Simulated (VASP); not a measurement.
# S (P6_3/mmc) in VASP: a series of runs

Runs on S. Level: PBEsol. Tasks: single point.

All numbers are computed with VASP 6.6.1; they aren't measurements. Logs are shortened: lines on timing, memory, paths and dates and some standing lists are left out, and cuts for length are marked.

## 1. The cell of the first run

Symmetry: P6_3/mmc, No. 194, hexagonal system. The conventional cell has a = 2.271 Å, b = 2.271 Å, c = 3.081 Å, α = 90.00°, β = 90.00°, γ = 120.00°. Within 2.7 Å of S (site symmetry -6m2) lie 12 S at 2.02 to 2.27 Å.

This isn't the form of S at room conditions, which is orthorhombic, of S8 rings.

## 2. Single point, PBEsol (6.88 Å³/atom)

POSCAR

```
S
1.0
    2.2709562048      0.0000000000      0.0000000000
   -1.1354781024      1.9667057642      0.0000000000
    0.0000000000      0.0000000000      3.0807165658
S
2
Direct
    0.3333333333      0.6666666667      0.2500000000
    0.6666666667      0.3333333333      0.7500000000
```

INCAR.step1

```
SYSTEM = S
  ALGO = Normal
  EDIFF = 1E-6
  ENCUT = 400
  GGA = PS
  GGA_COMPAT = .FALSE.
  ISIF = 2
  ISMEAR = -1
  LASPH = .TRUE.
  LCHARG = .TRUE.
  LORBIT = 11
  LREAL = .FALSE.
  LWAVE = .FALSE.
  NBANDS = 13
  NEDOS = 2001
  NELM = 120
  PREC = Accurate
  SIGMA = 0.05
```

KPOINTS.step1

```
k-points
0
G
  15 15 8
  0 0 0
```

INCAR.step2

```
SYSTEM = S
  ALGO = Normal
  EDIFF = 1E-6
  ENCUT = 400
  GGA = PS
  GGA_COMPAT = .FALSE.
  ICHARG = 11
  ISIF = 2
  ISMEAR = -5
  LASPH = .TRUE.
  LCHARG = .FALSE.
  LORBIT = 11
  LREAL = .FALSE.
  LWAVE = .FALSE.
  NBANDS = 13
  NEDOS = 1001
  NELM = 120
  PREC = Accurate
  SIGMA = 0.05
```

KPOINTS.step2

```
k-points
0
G
  23 23 12
  0 0 0
```

Potentials or basis: VASP PAW PBE potentials, release 64 (S).

Run with:

```sh
$ cat potpaw_PBE.64/S/POTCAR > POTCAR
$ cp INCAR.step1 INCAR
$ cp KPOINTS.step1 KPOINTS
$ mpirun -np 1 vasp_std > vasp.out
$ cp INCAR.step2 INCAR
$ cp KPOINTS.step2 KPOINTS
$ mpirun -np 1 vasp_std > vasp.out
```

OUTCAR:

```text
SYSTEM = S
   EDIFF = 1E-6
   ENCUT = 400
   GGA = PS
   ICHARG = 11
   ISIF = 2
   ISMEAR = -5
   LASPH = .TRUE.
   LORBIT = 11
   LREAL = .FALSE.
   NELM = 120
   PREC = Accurate

 ion  position               nearest neighbor table
   1  0.333  0.667  0.250-   2 2.02   2 2.02   2 2.02   2 2.02   2 2.02   2 2.02
   2  0.667  0.333  0.750-   1 2.02   1 2.02   1 2.02   1 2.02   1 2.02   1 2.02

  LATTYP: Found a hexagonal cell.
 ALAT       =     2.2709562048
 C/A-ratio  =     1.3565724250

  Lattice vectors:

 A1 = (   2.2709562048,   0.0000000000,   0.0000000000)
 A2 = (  -1.1354781024,   1.9667057642,   0.0000000000)
 A3 = (   0.0000000000,   0.0000000000,   3.0807165658)

Analysis of symmetry for initial positions (statically):
=====================================================================
 Subroutine PRICEL returns:
 Original cell was already a primitive cell.

 Routine SETGRP: Setting up the symmetry group for a
 hexagonal supercell.

 Subroutine GETGRP returns: Found 24 space group operations
 (whereof 12 operations were pure point group operations)
 out of a pool of 24 trial point group operations.

The static configuration has the point symmetry D_3d.
 The point group associated with its full space group is D_6h.

Analysis of symmetry for dynamics (positions and initial velocities):
=====================================================================
 Subroutine PRICEL returns:
 Original cell was already a primitive cell.

 Routine SETGRP: Setting up the symmetry group for a
 hexagonal supercell.

 Subroutine GETGRP returns: Found 24 space group operations
 (whereof 12 operations were pure point group operations)
 out of a pool of 24 trial point group operations.

The dynamic configuration has the point symmetry D_3d.
 The point group associated with its full space group is D_6h.

 Subroutine INISYM returns: Found 24 space group operations
 (whereof 12 operations are pure point group operations),
 and found     1 'primitive' translations

----------------------------------------------------------------------------------------

                                     Primitive cell

  volume of cell :      13.7594

  direct lattice vectors                    reciprocal lattice vectors
     2.270956205  0.000000000  0.000000000     0.440343146  0.254232234  0.000000000
    -1.135478102  1.966705764  0.000000000     0.000000000  0.508464468  0.000000000
     0.000000000  0.000000000  3.080716566     0.000000000  0.000000000  0.324599806

  length of vectors
     2.270956205  2.270956205  3.080716566     0.508464468  0.508464468  0.324599806

  position of ions in fractional coordinates (direct lattice)
     0.333333333  0.666666667  0.250000000
     0.666666667  0.333333333  0.750000000

  ion indices of the primitive-cell ions
   primitive index   ion index
                 1           1
                 2           2

----------------------------------------------------------------------------------------

 KPOINTS: k-points

Automatic generation of k-mesh.
 Grid dimensions read from file:
 generate k-points for:   23   23   12

 Generating k-lattice:

  Cartesian coordinates                     Fractional coordinates (reciprocal lattice)
     0.019145354  0.011053575  0.000000000     0.043478261  0.000000000  0.000000000
     0.000000000  0.022107151  0.000000000     0.000000000  0.043478261  0.000000000
     0.000000000  0.000000000  0.027049984     0.000000000  0.000000000  0.083333333

  Length of vectors
     0.022107151  0.022107151  0.027049984

  Shift w.r.t. Gamma in fractional coordinates (k-lattice)
     0.000000000  0.000000000  0.000000000

 TETIRR: Found   6486 inequivalent tetrahedra from    38088

 Subroutine IBZKPT returns following result:
 ===========================================

 Found    392 irreducible k-points:

 Following reciprocal coordinates:
            Coordinates               Weight
  0.000000  0.000000  0.000000      1.000000
  0.043478  0.000000  0.000000      6.000000
  0.086957  0.000000  0.000000      6.000000
  0.130435  0.000000  0.000000      6.000000
  0.173913  0.000000  0.000000      6.000000
  0.217391  0.000000  0.000000      6.000000
[... 16 lines left out ...]
  0.478261  0.043478  0.000000      6.000000
  0.086957  0.086957  0.000000      6.000000
 [... further k-points ...]
   k-points           NKPTS =    392   k-points in BZ     NKDIM =    392   number of bands    NBANDS=     13
   number of dos      NEDOS =   1001   number of ions     NIONS =      2
   total plane-waves  NPLWV =   5120
   dimension x,y,z NGX =    16 NGY =   16 NGZ =   20
   dimension x,y,z NGXF=    32 NGYF=   32 NGZF=   40
   ions per type =               2
   NGX,Y,Z   is equivalent  to a cutoff of  11.71, 11.71, 10.79 a.u.
   NGXF,Y,Z  is equivalent  to a cutoff of  23.43, 23.43, 21.59 a.u.
 SYSTEM =  S
   PREC   = accura    normal or accurate (medium, high low for compatibility)
   ISTART =      0    job   : 0-new  1-cont  2-samecut
   ICHARG =     11    charge: 1-file 2-atom 10-const
   ISPIN  =      1    spin polarized calculation?
   LNONCOLLINEAR =      F non collinear calculations
   LSORBIT =      F    spin-orbit coupling
   LASPH  =      T    aspherical Exc in radial PAW
   ENCUT  =  400.0 eV  29.40 Ry    5.42 a.u.   3.70  3.70  5.02*2*pi/ulx,y,z
   NELM   =    120;   NELMIN=  2; NELMDL=  0     # of ELM steps
   EDIFF  = 0.1E-05   stopping-criterion for ELM
   LREAL  =      F    real-space projection
   EDIFFG = 0.1E-04   stopping-criterion for IOM
   NSW    =      0    number of steps for IOM
   IBRION =     -1    ionic relax: 0-MD 1-quasi-New 2-CG
   NFREE  =      0    steps in history (QN), initial steepest desc. (CG)
   ISIF   =      2    stress and relaxation
   ISYM   =      2    0-nonsym 1-usesym 2-fastsym
   POTIM  = 0.5000    time-step for ionic-motion
   TEBEG  =    0.0;   TEEND  =   0.0 temperature during run
   PSTRESS=    0.0 pullay stress
   NELECT =      12.0000    total number of electrons
   NUPDOWN=      -1.0000    fix difference up-down
   EMIN   =  10.00;   EMAX   =-10.00  energy-range for DOS
   EFERMI =   0.00;   METHOD = LEGACY
   ISMEAR =    -5;   SIGMA  =   0.05  broadening in eV -4-tet -1-fermi 0-gaus
   EFERMI_NEDOS =   21; number of points for ismear=-14 and -15
   IALGO  =     38    algorithm
   IMIX   =      4    mixing-type and parameters
     AMIX     =   0.40;   BMIX     =  1.00
     AMIX_MAG =   1.60;   BMIX_MAG =  1.00
  volume/ion in A,a.u.               =       6.88        46.43
  Fermi-wavevector in a.u.,A,eV,Ry     =   1.564115  2.955748 33.286041  2.446455
  Thomas-Fermi vector in A             =   2.666786
   LORBIT       =     11    0 simple, 1 ext, 2 COOP (PROOUT), +10 PAW based schemes
   GGA     = PS    functional components
   LHFCALC =     F    Hartree Fock is set to
   AEXX    =    0.0000 exact exchange contribution
   IVDW    =     0    specifies the selected vdW correction
   LEPSILON=     F    determine dielectric tensor
   LRPA    =     F    only Hartree local field effects (RPA)
 non-spin polarized calculation
 Fermi weights with tetrahedron method with Bloechl corrections
  energy-cutoff  :      400.00
  volume of cell :       13.76
 maximum number of plane-waves:       262
 NGX is ok and might be reduce to    16

 number of electron      12.0000000 magnetization

 Free energy of the ion-electron system (eV)
  ---------------------------------------------------
  ext. energy  EPLUGINS =         0.00000000
  ---------------------------------------------------
  free energy    TOTEN  =         2.09575157 eV

  energy without entropy =        2.09575157  energy(sigma->0) =        2.09575157

 E-fermi :  24.9012     XC(G=0): -15.4242

 val. band max:       25.2822498457   @ k =   0.4348   0.0000   0.3333
 cond. band min:      24.4420314562   @ k =   0.3043   0.3043   0.0000
 fundamental gap:     -0.8402183894
 Fermi energy:        24.9012073782

 k-point     1 :       0.0000    0.0000    0.0000
  band No.  band energies     occupation
      1      -4.9485      2.00000
      2       8.2949      2.00000
      3      10.9138      2.00000
      4      25.6838     -0.57396
      5      25.6838      0.00000
      6      29.3171      0.00000
      7      29.3171      0.00000
      8      33.9679      0.00000
      9      37.3077      0.00000
     10      38.8608      0.00000
     11      38.8653      0.00000
     12      39.1303      0.00000
     13      39.1981      0.00000

 k-point     2 :       0.0435    0.0000    0.0000
  band No.  band energies     occupation
      1      -4.8801      2.00000
      2       8.3577      2.00000
      3      10.9800      2.00000
      4      24.8499      1.45989
      5      25.2781      0.21154
      6      29.2687      0.00000
      7      29.8094      0.00000
      8      34.4178      0.00000
      9      37.0772      0.00000
     10      37.4341      0.00000
     11      38.6151      0.00000
     12      38.7828      0.00000
     13      38.9878      0.00000

 k-point     3 :       0.0870    0.0000    0.0000
  band No.  band energies     occupation
      1      -4.6750      2.00000
      2       8.5459      2.00000
      3      11.1780      2.00000
      4      23.0180      2.00154
      5      24.4267      2.02164
      6      28.8528      0.00000
      7      30.8964      0.00000
      8      35.0246      0.00000
      9      35.2983      0.00000
     10      36.8002      0.00000
     11      37.9924      0.00000
     12      38.0608      0.00000
     13      39.9725      0.00000

 k-point     4 :       0.1304    0.0000    0.0000
  band No.  band energies     occupation
      1      -4.3335      2.00000
      2       8.8591      2.00000
      3      11.5063      2.00000
      4      20.8604      2.00000
      5      23.4948      2.00000
      6      28.1396      0.00000
      7      32.1114      0.00000
      8      32.9067      0.00000
      9      34.4070      0.00000
     10      37.1835      0.00000
     11      37.4888      0.00000
     12      37.5088      0.00000
     13      41.6488      0.00000

 k-point     5 :       0.1739    0.0000    0.0000
  band No.  band energies     occupation
      1      -3.8564      2.00000
      2       9.2969      2.00000
      3      11.9608      2.00000
      4      18.6294      2.00000
      5      22.6070      2.00000
      6      27.3403      0.00000
      7      30.7765      0.00000
      8      32.6136      0.00000
      9      33.0611      0.00000
     10      36.3479      0.00000
     11      37.4939      0.00000
     12      38.8608      0.00000
     13      41.0512      0.00000
[... 257 lines left out ...]
 k-point    22 :       0.4348    0.0435    0.0000
  band No.  band energies     occupation
      1       2.4079      2.00000
      2       5.8130      2.00000
      3      14.8086      2.00000
      4      18.0903      2.00000
      5      18.6138      2.00000
      6      18.9997      2.00000
      7      21.0805      2.00000
      8      24.9492      0.68617
      9      31.6641      0.00000
     10      32.2017      0.00000
     11      38.5823      0.00000
     12      40.3345      0.00000
     13      48.7766      0.00000

 k-point    23 :       0.4783    0.0435    0.0000
  band No.  band energies     occupation
      1       3.2875      2.00000
      2       4.8120      2.00000
      3      15.3314      2.00000
      4      18.3574      2.00000
      5      18.4237      2.00000
      6      19.3702      2.00000
      7      19.8223      2.00000
      8      24.8870      0.82325
      9      31.6154      0.00000
     10      32.1349      0.00000
     11      38.5186      0.00000
     12      40.3096      0.00000
     13      50.1076      0.00000

 k-point    24 :       0.0870    0.0870    0.0000
  band No.  band energies     occupation
      1      -4.1289      2.00000
      2       9.0470      2.00000
      3      11.7022      2.00000
      4      20.4873      2.00000
      5      21.7296      2.00000
      6      29.8783      0.00000
      7      31.1307      0.00000
      8      32.1379      0.00000
      9      34.6853      0.00000
     10      34.7002      0.00000
     11      35.9809      0.00000
     12      39.9610      0.00000
     13      42.8922      0.00000

 [... further k-points ...]
[... 5 lines left out ...]
  --------------------------------------------------------------------------------------
  -------------------------------------------------------------------------------------
  Total       28.0561861     28.0561861     29.0961983     -0.0000000      0.0000000     -0.0000000
  in kB     3266.9261921   3266.9261920   3388.0275788     -0.0000000      0.0000000     -0.0000000
  external PRESSURE =    3307.2933209 kB  Pullay stress =       0.0000000 kB

 VOLUME and BASIS-vectors are now :
 -----------------------------------------------------------------------------
  energy-cutoff  :      400.00
  volume of cell :       13.76
      direct lattice vectors                 reciprocal lattice vectors
     2.270956205  0.000000000  0.000000000     0.440343146  0.254232234  0.000000000
    -1.135478102  1.966705764  0.000000000     0.000000000  0.508464468  0.000000000
     0.000000000  0.000000000  3.080716566     0.000000000  0.000000000  0.324599806

 POSITION                                       TOTAL-FORCE (eV/Angst)
 -----------------------------------------------------------------------------------
     -0.00000      1.31114      0.77018        -0.000000      0.000000     -0.000000
      1.13548      0.65557      2.31054         0.000000      0.000000      0.000000
 -----------------------------------------------------------------------------------
    total drift:                               -0.000000      0.000000     -0.000000

  FREE ENERGIE OF THE ION-ELECTRON SYSTEM (eV)
  ---------------------------------------------------
  free  energy   TOTEN  =         2.0957515700 eV

  energy  without entropy=        2.0957515700  energy(sigma->0) =        2.09575157

 total charge

# of ion       s       p       d       tot
------------------------------------------
    1        1.408   2.445   0.000   3.853
    2        1.408   2.445   0.000   3.853
--------------------------------------------------
tot          2.816   4.890   0.000   7.706
```

It took 40 s on 1 thread of Intel Xeon 8481C, shared host; peak memory 0.15 GiB.

What came out:

```
Valence electrons inside the program's atomic spheres : S 3.85
```

Caveat: the PAW data sets were made with another functional, which shifts forces and pressure a little.

(Continued in part 2 of 2.)
